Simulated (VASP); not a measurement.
# Ir (Im-3m) in VASP: relaxation of cell and atoms with PBEsol

Aim: the relaxation of cell and atoms of Ir with PBEsol.

Program: VASP 6.6.1. These are calculated values, not measurements. Logs are shortened: lines on timing, memory, paths and dates and some standing lists are left out, and cuts for length are marked.

## Step 1: The cell of the first run

It takes space group Im-3m (No. 229, cubic). Conventional cell: a = 3.076 Å, b = 3.076 Å, c = 3.076 Å, α = 90.00°, β = 90.00°, γ = 90.00°. Within 3.5 Å of Ir (site symmetry m-3m) lie 14 Ir at 2.66 to 3.08 Å.

This isn't the form of Ir at room conditions, which is fcc.

## Step 2: Relaxation of cell and atoms, PBEsol

Contents of INCAR:

```
PREC = Accurate ; ENCUT = 500
EDIFF = 1E-7 ; ISMEAR = 0
SIGMA = 0.1 ; LREAL = False
LASPH = True ; NELM = 120
ALGO = Normal ; ISIF = 3
LWAVE = False ; LCHARG = False
GGA = PS ; IBRION = 2
NSW = 100 ; EDIFFG = -0.002
GGA_COMPAT = False ; NELMIN = 4
```

Contents of KPOINTS:

```
regular mesh
0
Gamma
  20 20 20
```

Contents of POSCAR:

```
Ir
1.0
   -1.5379695217      1.5379695217      1.5379695217
    1.5379695217     -1.5379695217      1.5379695217
    1.5379695217      1.5379695217     -1.5379695217
Ir
1
Direct
    0.0000000000      0.0000000000      0.0000000000
```

Potentials or basis: VASP PAW PBE potentials, release 64 (Ir).

On the command line:

```bash
$ cat potpaw_PBE.64/Ir/POTCAR > POTCAR
$ mpirun -np 1 vasp_std > vasp.out
```

OUTCAR:

```text
PREC = Accurate
   ENCUT = 500
   EDIFF = 1E-7
   ISMEAR = 0
   LREAL = False
   LASPH = True
   NELM = 120
   ISIF = 3
   GGA = PS
   IBRION = 2
   NSW = 100
   EDIFFG = -0.002
   NELMIN = 4

 ion  position               nearest neighbor table
   1  0.000  0.000  0.000-

  LATTYP: Found a body centered cubic cell.
 ALAT       =     3.0759390434

  Lattice vectors:

 A1 = (  -1.5379695217,   1.5379695217,   1.5379695217)
 A2 = (   1.5379695217,  -1.5379695217,   1.5379695217)
 A3 = (   1.5379695217,   1.5379695217,  -1.5379695217)

Analysis of symmetry for initial positions (statically):
=====================================================================
 Subroutine PRICEL returns:
 Original cell was already a primitive cell.

 Routine SETGRP: Setting up the symmetry group for a
 body centered cubic supercell.

 Subroutine GETGRP returns: Found 48 space group operations
 (whereof 48 operations were pure point group operations)
 out of a pool of 48 trial point group operations.

The static configuration has the point symmetry O_h .

Analysis of symmetry for dynamics (positions and initial velocities):
=====================================================================
 Subroutine PRICEL returns:
 Original cell was already a primitive cell.

 Routine SETGRP: Setting up the symmetry group for a
 body centered cubic supercell.

 Subroutine GETGRP returns: Found 48 space group operations
 (whereof 48 operations were pure point group operations)
 out of a pool of 48 trial point group operations.

The dynamic configuration has the point symmetry O_h .

 Subroutine INISYM returns: Found 48 space group operations
 (whereof 48 operations are pure point group operations),
 and found     1 'primitive' translations

----------------------------------------------------------------------------------------

                                     Primitive cell

  volume of cell :      14.5513

  direct lattice vectors                    reciprocal lattice vectors
    -1.537969522  1.537969522  1.537969522     0.000000000  0.325103972  0.325103972
     1.537969522 -1.537969522  1.537969522     0.325103972  0.000000000  0.325103972
     1.537969522  1.537969522 -1.537969522     0.325103972  0.325103972  0.000000000

  length of vectors
     2.663841352  2.663841352  2.663841352     0.459766446  0.459766446  0.459766446

  position of ions in fractional coordinates (direct lattice)
     0.000000000  0.000000000  0.000000000

  ion indices of the primitive-cell ions
   primitive index   ion index
                 1           1

----------------------------------------------------------------------------------------

 KPOINTS: regular mesh

Automatic generation of k-mesh.
 Grid dimensions read from file:
 generate k-points for:   20   20   20

 Generating k-lattice:

  Cartesian coordinates                     Fractional coordinates (reciprocal lattice)
     0.000000000  0.016255199  0.016255199     0.050000000  0.000000000  0.000000000
     0.016255199  0.000000000  0.016255199     0.000000000  0.050000000  0.000000000
     0.016255199  0.016255199  0.000000000     0.000000000  0.000000000  0.050000000

  Length of vectors
     0.022988322  0.022988322  0.022988322

  Shift w.r.t. Gamma in fractional coordinates (k-lattice)
     0.000000000  0.000000000  0.000000000

 Subroutine IBZKPT returns following result:
 ===========================================

 Found    256 irreducible k-points:

 Following reciprocal coordinates:
            Coordinates               Weight
  0.000000  0.000000  0.000000      1.000000
  0.050000  0.000000  0.000000     12.000000
  0.100000  0.000000  0.000000     12.000000
  0.150000  0.000000  0.000000     12.000000
  0.200000  0.000000  0.000000     12.000000
  0.250000  0.000000  0.000000     12.000000
[... 16 lines left out ...]
  0.200000  0.100000  0.000000     48.000000
  0.250000  0.100000  0.000000     48.000000
 [... further k-points ...]
   k-points           NKPTS =    256   k-points in BZ     NKDIM =    256   number of bands    NBANDS=      8
   number of dos      NEDOS =    301   number of ions     NIONS =      1
   total plane-waves  NPLWV =   8000
   dimension x,y,z NGX =    20 NGY =   20 NGZ =   20
   dimension x,y,z NGXF=    40 NGYF=   40 NGZF=   40
   ions per type =               1
   NGX,Y,Z   is equivalent  to a cutoff of  12.48, 12.48, 12.48 a.u.
   NGXF,Y,Z  is equivalent  to a cutoff of  24.96, 24.96, 24.96 a.u.
 SYSTEM =  unknown system
   PREC   = accura    normal or accurate (medium, high low for compatibility)
   ISTART =      0    job   : 0-new  1-cont  2-samecut
   ICHARG =      2    charge: 1-file 2-atom 10-const
   ISPIN  =      1    spin polarized calculation?
   LNONCOLLINEAR =      F non collinear calculations
   LSORBIT =      F    spin-orbit coupling
   LASPH  =      T    aspherical Exc in radial PAW
   ENCUT  =  500.0 eV  36.75 Ry    6.06 a.u.   4.86  4.86  4.86*2*pi/ulx,y,z
   NELM   =    120;   NELMIN=  4; NELMDL= -5     # of ELM steps
   EDIFF  = 0.1E-06   stopping-criterion for ELM
   LREAL  =      F    real-space projection
   EDIFFG = -.2E-02   stopping-criterion for IOM
   NSW    =    100    number of steps for IOM
   IBRION =      2    ionic relax: 0-MD 1-quasi-New 2-CG
   NFREE  =      1    steps in history (QN), initial steepest desc. (CG)
   ISIF   =      3    stress and relaxation
   ISYM   =      2    0-nonsym 1-usesym 2-fastsym
   POTIM  = 0.5000    time-step for ionic-motion
   TEBEG  =    0.0;   TEEND  =   0.0 temperature during run
   PSTRESS=    0.0 pullay stress
   NELECT =       9.0000    total number of electrons
   NUPDOWN=      -1.0000    fix difference up-down
   EMIN   =  10.00;   EMAX   =-10.00  energy-range for DOS
   EFERMI =   0.00;   METHOD = LEGACY
   ISMEAR =     0;   SIGMA  =   0.10  broadening in eV -4-tet -1-fermi 0-gaus
   EFERMI_NEDOS =   21; number of points for ismear=-14 and -15
   IALGO  =     38    algorithm
   IMIX   =      4    mixing-type and parameters
     AMIX     =   0.40;   BMIX     =  1.00
     AMIX_MAG =   1.60;   BMIX_MAG =  1.00
  volume/ion in A,a.u.               =      14.55        98.20
  Fermi-wavevector in a.u.,A,eV,Ry     =   1.394830  2.635846 26.470824  1.945551
  Thomas-Fermi vector in A             =   2.518341
   LORBIT       =      0    0 simple, 1 ext, 2 COOP (PROOUT), +10 PAW based schemes
   GGA     = PS    functional components
   LHFCALC =     F    Hartree Fock is set to
   AEXX    =    0.0000 exact exchange contribution
   IVDW    =     0    specifies the selected vdW correction
   LEPSILON=     F    determine dielectric tensor
   LRPA    =     F    only Hartree local field effects (RPA)
 conjugate gradient relaxation of ions
 non-spin polarized calculation
 Gauss-broadening in eV      SIGMA  =   0.10
  energy-cutoff  :      500.00
  volume of cell :       14.55
 maximum number of plane-waves:       382
   NGX =  9   NGY =  9   NGZ =  9

--------------------------------------- Ionic step        1  -------------------------------------------

 number of electron       9.0000000 magnetization

 Free energy of the ion-electron system (eV)
  ---------------------------------------------------
  ext. energy  EPLUGINS =         0.00000000
  ---------------------------------------------------
  free energy    TOTEN  =        -9.14936596 eV

  energy without entropy =       -9.13426017  energy(sigma->0) =       -9.14181307

------------------------ aborting loop because EDIFF is reached ----------------------------------------

  FORCE on cell =-STRESS in cart. coord.  units (eV):
  Direction    XX          YY          ZZ          XY          YZ          ZX
  --------------------------------------------------------------------------------------
  -------------------------------------------------------------------------------------
  Total        0.0857439      0.0857439      0.0857439      0.0000000      0.0000000     -0.0000000
  in kB        9.4408373      9.4408373      9.4408373      0.0000000      0.0000000     -0.0000000
  external PRESSURE =       9.4408373 kB  Pullay stress =       0.0000000 kB

 VOLUME and BASIS-vectors are now :
 -----------------------------------------------------------------------------
  energy-cutoff  :      500.00
  volume of cell :       14.55
      direct lattice vectors                 reciprocal lattice vectors
    -1.537969522  1.537969522  1.537969522     0.000000000  0.325103972  0.325103972
     1.537969522 -1.537969522  1.537969522     0.325103972  0.000000000  0.325103972
     1.537969522  1.537969522 -1.537969522     0.325103972  0.325103972  0.000000000
[... 36 lines left out ...]
 POSITION                                       TOTAL-FORCE (eV/Angst)
 -----------------------------------------------------------------------------------
      0.00000      0.00000      0.00000         0.000000     -0.000000      0.000000
 -----------------------------------------------------------------------------------
    total drift:                                0.000000     -0.000000      0.000000

  FREE ENERGIE OF THE ION-ELECTRON SYSTEM (eV)
  ---------------------------------------------------
  free  energy   TOTEN  =        -9.1480057363 eV

  energy  without entropy=       -9.1326624808  energy(sigma->0) =       -9.14033411

--------------------------------------- Ionic step        3  -------------------------------------------

 number of electron       9.0000000 magnetization

 Free energy of the ion-electron system (eV)
  ---------------------------------------------------
  ext. energy  EPLUGINS =         0.00000000
  ---------------------------------------------------
  free energy    TOTEN  =        -9.14947917 eV

  energy without entropy =       -9.13432212  energy(sigma->0) =       -9.14190065

 E-fermi :   9.4967     XC(G=0): -13.9041

 val. band max:        9.4927468613   @ k =   0.4000   0.1000   0.1000
 cond. band min:       9.4986555553   @ k =   0.2500   0.2500   0.1000
 fundamental gap:      0.0059086940
 Fermi energy:         9.4967342845

 k-point     1 :       0.0000    0.0000    0.0000
  band No.  band energies     occupation
      1      -1.1348      2.00000
      2       5.9030      2.00000
      3       5.9030      2.00000
      4       5.9030      2.00000
      5       8.9603      2.00000
      6       8.9603      2.00000
      7      26.4136      0.00000
      8      26.4136      0.00000

 k-point     2 :       0.0500    0.0000    0.0000
  band No.  band energies     occupation
      1      -1.0203      2.00000
      2       5.8497      2.00000
      3       5.9000      2.00000
      4       6.0041      2.00000
      5       8.8852      2.00000
      6       8.9638      2.00000
      7      26.4837      0.00000
      8      26.5731      0.00000
[... 221 lines left out ...]
 k-point    23 :       0.2000    0.1000    0.0000
  band No.  band energies     occupation
      1       1.4751      2.00000
      2       4.9588      2.00000
      3       5.4451      2.00000
      4       8.2247      2.00000
      5       8.7356      2.00000
      6       9.2777      1.99805
      7      24.9532      0.00000
      8      25.9587      0.00000

 k-point    24 :       0.2500    0.1000    0.0000
  band No.  band energies     occupation
      1       2.0216      2.00000
      2       4.6958      2.00000
      3       5.6572      2.00000
      4       8.3499      2.00000
      5       9.3312      1.98074
      6       9.7318      0.00089
      7      23.0710      0.00000
      8      25.0008      0.00000

 [... further k-points ...]
[... 5 lines left out ...]
  --------------------------------------------------------------------------------------
  -------------------------------------------------------------------------------------
  Total        0.0005022      0.0005022      0.0005022     -0.0000000      0.0000000      0.0000000
  in kB        0.0551491      0.0551491      0.0551491     -0.0000000      0.0000000      0.0000000
  external PRESSURE =       0.0551491 kB  Pullay stress =       0.0000000 kB

 VOLUME and BASIS-vectors are now :
 -----------------------------------------------------------------------------
  energy-cutoff  :      500.00
  volume of cell :       14.59
      direct lattice vectors                 reciprocal lattice vectors
    -1.539347504  1.539347504  1.539347504     0.000000000  0.324812947  0.324812947
     1.539347504 -1.539347504  1.539347504     0.324812947  0.000000000  0.324812947
     1.539347504  1.539347504 -1.539347504     0.324812947  0.324812947  0.000000000

 POSITION                                       TOTAL-FORCE (eV/Angst)
 -----------------------------------------------------------------------------------
      0.00000      0.00000      0.00000         0.000000     -0.000000      0.000000
 -----------------------------------------------------------------------------------
    total drift:                                0.000000      0.000000      0.000000

  FREE ENERGIE OF THE ION-ELECTRON SYSTEM (eV)
  ---------------------------------------------------
  free  energy   TOTEN  =        -9.1494791733 eV

  energy  without entropy=       -9.1343221187  energy(sigma->0) =       -9.14190065

 reached required accuracy - stopping structural energy minimisation
```

Run time: 39 s. Hardware: 1 thread of Intel Xeon 8481C, shared host; peak memory 0.16 GiB.

What came out:

```
Free energy                           : -9.1495 eV
Relaxed volume                        : 14.59 Å³/atom
Relaxed cell                          : a = 2.666 Å, b = 2.666 Å, c = 2.666 Å, α = 109.47°, β = 109.47°, γ = 109.47°
Space group after relaxing (to 0.1 Å) : Im-3m (No. 229)
Energy gained by relaxing             : 0.1 meV/atom
Ionic steps                           : 3
Pressure after relaxing               : 0.0 GPa
Band gap on the k mesh                : zero (an odd number of electrons rules out a gap without spin polarisation)
```

Step by step:
```tsv
step	energy change (eV)	largest force (eV/Å)	pressure (GPa)	volume (Å³)
1	0.0000	0.0000	0.94	14.55
2	0.0014	0.0000	-3.28	14.73
3	-0.0001	0.0000	0.01	14.59
```

Final structure:
```yaml
crystal:
  lattice:
    - [-1.53935, 1.53935, 1.53935]
    - [1.53935, -1.53935, 1.53935]
    - [1.53935, 1.53935, -1.53935]
  atoms:
    - { symbol: Ir, position: [0.00000, 0.00000, 0.00000] }
```

Caveat: the PAW data sets were made with another functional, which shifts forces and pressure a little; spin-orbit coupling is left out, which moves the levels of the heavy elements.
